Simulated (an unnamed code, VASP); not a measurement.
RbCl in VASP and in the unnamed code

```
Rb Cl
1.0
     0.00000    3.31708    3.31708
     3.31708    0.00000    3.31708
     3.31708    3.31708    0.00000
Rb Cl
1 1
Direct
  0.00000 0.00000 0.00000
  0.50000 0.50000 0.50000
```

Change from the starting cell: volume scaled by 1.04, crystal datasets.

Alike in both runs: task electric field gradients; functional PBEsol; k mesh 7 × 7 × 7; occupations fermi-dirac, width 0.02 eV; no spin polarisation.

```csv
,VASP,unnamed code
version,VASP 6.6.1,unnamed code
potentials or method,"VASP PAW PBE potentials, release 64 (Rb_sv, Cl), cutoff 400 eV","all-electron PAW with datasets made for the crystal, scalar-relativistic"
```

|  | VASP | unnamed code | unnamed code less VASP |
| --- | --- | --- | --- |
| gap on the k mesh at the Fermi level (eV) | 4.78 | 4.78 | +0.004 |
| pressure (GPa) | -0.6 | -0.6 | -0.02 |

VASP's potentials were made for PBE, not for PBEsol. The unnamed code ran all-electron here, and VASP with PAW potentials.

Run times:

- unnamed code: 3 s of wall time on 1 thread of an Arm Neoverse V2, started by `dft run input.yaml --threads 1 --pin off --max-ram 3072MiB --backend cpu --events-out ev --progress --plain --runs-dir out`.

Each time is that of a single run on a host shared with other jobs, which can slow it. A run may also have computed things that aren't shown. The unnamed code was a development build. These times show the scale of the cost.
